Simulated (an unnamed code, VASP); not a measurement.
## Al2Cu in VASP and in the unnamed code

```
CELL_PARAMETERS angstrom
4.40960 0.00000 0.00000
0.00000 4.40960 0.00000
0.00000 0.00000 2.73090
ATOMIC_POSITIONS crystal
Al 0.50000 0.00000 0.50000
Al 0.00000 0.50000 0.50000
Cu 0.00000 0.00000 0.00000
```

Alike in both runs: task single point; functional PBE; k mesh 10 × 10 × 14; occupations gaussian, width 0.15 eV; no spin polarisation.

```csv
,VASP,unnamed code
version,VASP 6.6.1,unnamed code
potentials or method,"VASP PAW PBE potentials, release 64 (Al, Cu)","scalar-relativistic, plane waves, PAW"
plane-wave cutoff (eV),520,520
valence electrons in the cell,17,25
```

|  | VASP | unnamed code | unnamed code less VASP |
| --- | --- | --- | --- |
| gap on the k mesh at the Fermi level (eV) | none | none | - |
| pressure (GPa) | -4.7 | -4.6 | +0.12 |
| traceless stress, the component that is largest in VASP (GPa) | 4.33 | 4.36 | +0.024 |

A gap of «none» marks a metal or a gap that the smearing closes. The functional is the same, so the differences come from potentials, cutoffs and numerics. VASP's potentials hold 17 valence electrons a cell and the unnamed code's 25, so a difference there can come from the potentials and not from the codes.

How long it took:

|  | VASP | unnamed code |
| --- | --- | --- |
| wall time | not given | 17 s |
| run on | 1 core | 2 threads |
| processor | Intel Xeon Platinum 8559C (Emerald Rapids) | Arm Neoverse N1 |
| launch command | `mpirun -np 1 vasp_std > vasp.out` | `dft run input.yaml --threads 2 --pin off --max-ram 4096MiB --backend cpu --events-out ev --progress --plain --runs-dir out` |

Each time is that of a single run on a host shared with other jobs, which can slow it. A run may also have computed things that aren't shown. The unnamed code was a development build. These times show the scale of the cost.
